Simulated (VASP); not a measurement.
A run of VASP 6.6.1 is set up as follows.

Contents of INCAR:

```
ALGO = Normal
EDIFF = 1E-7
EDIFFG = -0.002
ENCUT = 500
GGA = PE
GGA_COMPAT = F
IBRION = 2
ISIF = 3
ISMEAR = 0
LASPH = T
LCHARG = F
LREAL = F
LWAVE = F
NELM = 120
NELMIN = 4
NSW = 100
PREC = Accurate
SIGMA = 0.1
```

The input KPOINTS:

```
k-points
0
Gamma
  16 16 16
```

POSCAR

```
MnS
1.0
    0.0000000000      2.3456649953      2.3456649953
    2.3456649953      0.0000000000      2.3456649953
    2.3456649953      2.3456649953      0.0000000000
Mn S
1 1
Direct
    0.0000000000      0.0000000000      0.0000000000
    0.5000000000      0.5000000000      0.5000000000
```

Potentials or basis: VASP PAW PBE potentials, release 64 (Mn_pv, S).

Launch:

```sh
$ cat potpaw_PBE.64/Mn_pv/POTCAR potpaw_PBE.64/S/POTCAR > POTCAR
$ mpirun -np 1 vasp_std > vasp.out
```

(1) Estimate the relaxed cell.

(2) What does it give for the band gap on the k mesh?

(3) What does it give for the relaxed volume?

(4) What does it give for the space group after relaxing (to 0.1 Å)?

Answers

(1) a = 3.319 Å, b = 3.319 Å, c = 3.319 Å, α = 60.00°, β = 60.00°, γ = 60.00°.

(2) zero (an odd number of electrons rules out a gap without spin polarisation).

(3) 12.93 Å³/atom.

(4) Fm-3m (No. 225).

Caveat: an odd number of electrons without spin polarisation forces a metal; a magnetic or distorted state may lie lower; the run has no spin polarisation; semilocal functionals often make such compounds metallic where correlation or magnetic order opens a gap, which also shifts bond lengths.

Timing: the PBE cell relaxation behind this (2 atoms in its input) needed 54 s of wall time on one MPI rank of Intel Xeon 8481C. The host was shared with other jobs, which can slow a run.
